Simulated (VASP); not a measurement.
Input of a VASP 6.6.1 run:

Contents of INCAR:

```
SYSTEM = Be3Cl
PREC = Accurate
ENCUT = 600
EDIFF = 1E-7
ISMEAR = 0
SIGMA = 0.2
LREAL = .FALSE.
LASPH = .TRUE.
NELM = 120
ALGO = Normal
ISIF = 3
LWAVE = .FALSE.
LCHARG = .FALSE.
GGA = PE
IBRION = 2
NSW = 36
EDIFFG = -0.08
GGA_COMPAT = .FALSE.
NELMIN = 4
```

The input KPOINTS:

```
regular mesh
0
G
  4 4 4
  0 0 0
```

Contents of POSCAR:

```
Be3Cl
1.0
    4.7392617800      0.0000000000      0.0000000000
    0.0000000000      4.7392617800      0.0000000000
    0.0000000000      0.0000000000      4.7392617800
Be Cl
6 2
Direct
    0.2500000000      0.0000000000      0.5000000000
    0.5000000000      0.7500000000      0.0000000000
    0.7500000000      0.0000000000      0.5000000000
    0.5000000000      0.2500000000      0.0000000000
    0.0000000000      0.5000000000      0.7500000000
    0.0000000000      0.5000000000      0.2500000000
    0.0000000000      0.0000000000      0.0000000000
    0.5000000000      0.5000000000      0.5000000000
```

Potentials or basis: VASP PAW PBE potentials, release 64 (Be, Cl).

Launch:

```sh
$ cat potpaw_PBE.64/Be/POTCAR potpaw_PBE.64/Cl/POTCAR > POTCAR
$ mpirun -np 1 vasp_std > vasp.out
```

(1) What does it give for the space group after relaxing (to 0.1 Å)?

(2) Predict the relaxed volume.

(3) Predict the relaxed cell.

(4) Estimate the band gap on the k mesh.

## Answers

(1) Pm-3n (No. 223).

(2) 12.12 Å³/atom.

(3) a = 4.595 Å, b = 4.595 Å, c = 4.595 Å, α = 90.00°, β = 90.00°, γ = 90.00°.

(4) zero (bands 13 and 14 overlap by 1.48 eV).

The PBE cell relaxation behind this (8 atoms in its input) took 55 s of wall time on one MPI rank of Intel Xeon 8481C. The host was shared with other jobs.
